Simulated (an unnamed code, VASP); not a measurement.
AlCu: VASP beside the unnamed code

The input POSCAR:

```
AlCu
1.0
    0.0000000000      2.1523880288      2.1523880288
    2.1523880288      0.0000000000      2.1523880288
    2.1523880288      2.1523880288      0.0000000000
Cu Al
1 1
Direct
    0.0000000000      0.0000000000      0.0000000000
    0.5000000000      0.5000000000      0.5000000000
```

Contents of INCAR.step1:

```
PREC = Accurate ; ENCUT = 520
ISMEAR = -1 ; SIGMA = 0.08
LREAL = F ; LASPH = T
NELM = 80 ; NBANDS = 14
GGA = PE ; ALGO = Normal
EDIFF = 1E-4 ; LWAVE = T
LCHARG = F
```

INCAR.step2

```
PREC = Accurate ; ENCUT = 520
EDIFF = 1E-6 ; ISMEAR = -1
SIGMA = 0.08 ; LREAL = F
LASPH = T ; NELM = 80
ALGO = Normal ; ISIF = 2
LWAVE = F ; LCHARG = T
METAGGA = R2SCAN ; LMIXTAU = T
LELF = T ; LVHAR = T
NBANDS = 14 ; ISTART = 1
```

KPOINTS

```
regular mesh
0
Gamma
  13 13 13
```

Input for the unnamed code:

```yaml
crystal:
  lattice:
    - [0.0, 2.1523880288, 2.1523880288]
    - [2.1523880288, 0.0, 2.1523880288]
    - [2.1523880288, 2.1523880288, 0.0]
  atoms:
    - { symbol: Cu, position: [0.0, 0.0, 0.0] }
    - { symbol: Al, position: [0.5, 0.5, 0.5] }
kpoints:
  mp_grid: { grid: [13, 13, 13] }
scf:
  occupations: { method: fermi_dirac, width: 0.08 }
hamiltonian:
  xc: r2scan
  pseudopotentials: { kind: paw }
output:
  forces: true
  stress: true
  eigenvalues: true
  populations: true
```

Change from the starting cell: volume scaled by 0.64, PAW files.

Alike in both runs: task single point; functional r2SCAN; k mesh 13 × 13 × 13; occupations fermi-dirac, width 0.08 eV; no spin polarisation.

|  | VASP | unnamed code |
| --- | --- | --- |
| version | VASP 6.6.1 | unnamed code |
| potentials or method | VASP PAW PBE potentials, release 64 (Cu, Al) | PAW with the unnamed code's default frozen-core files, scalar-relativistic |
| plane-wave cutoff (eV) | 520 | 500 |
| valence electrons in the cell | 14 | 22 |

The unnamed code gave:

* pressure (GPa): 104.3

Question: Which values does VASP return?

Answer: Pressure (GPa): 103.8.

VASP's potentials were made for PBE, not for r2SCAN. Both programs put the cell under a high pressure, so it lies far from rest at this level. The functional is the same, so the differences come from potentials, cutoffs and numerics. VASP's potentials hold 14 valence electrons a cell and the unnamed code's 22, so a difference there can come from the potentials and not from the codes.

Noted on VASP's run: the cell as given lies far from equilibrium.

How long it took:

|  | VASP | unnamed code |
| --- | --- | --- |
| wall time | not given | 4.1 s |
| run on | 1 core | 1 thread |
| processor | Intel Xeon 6975P-C (Granite Rapids) | Arm Neoverse V2 |
| launch command | `mpirun -np 1 vasp_std > vasp.out` | `dft run input.yaml --threads 1 --pin off --max-ram 2048MiB --backend cpu --events-out ev --progress --plain --runs-dir out` |

Each run was timed once on a host shared with other jobs, which can slow it. A time includes anything else that the run computed. The unnamed code was a development build.
